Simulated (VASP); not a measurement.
The system is MgSe.

```
Mg Se
1.0
     0.00000    2.97354    3.09248
     2.97354    0.00000    3.09248
     2.97354    2.97354    0.00000
Mg Se
1 1
Cartesian
  0.0000 0.0000 0.0000
  1.4868 1.4868 1.5462
```

This cell differs from its parent crystal: uniaxial z strain +4.0%.

Base run:

```yaml
Program: VASP 6.6.1
Functional: r2SCAN
Potentials_or_basis: VASP PAW PBE potentials, release 64 (Mg, Se)
Cutoff: 660 eV
k_mesh: 8 × 8 × 8
Occupations: gaussian, width 0.01 eV
Spin: no spin polarisation
```

Its results: band gap on the k mesh 3.09 eV; pressure -2.0 GPa.

**Question.** The run is repeated on the same cell with these changes: functional from r2SCAN to PBE; cutoff from 660 eV to 600 eV; occupations from gaussian, width 0.01 eV to fermi-dirac, width 0.02 eV. What comes out?

**Answer.** Band gap on the k mesh 2.43 eV; pressure -0.7 GPa.

Caveats: the PAW data sets were made with another functional, which shifts forces and pressure a little (at least some runs).

Wall time of the runs with 2 atoms in the input: PBE single point, 18 s; r2SCAN single point, 98 s. They ran on one MPI rank of Intel Xeon 6975P-C (Granite Rapids). Launch command: `mpirun -np 1 vasp_std > vasp.out`. This isn't a like-for-like benchmark. The hosts were shared with other jobs.
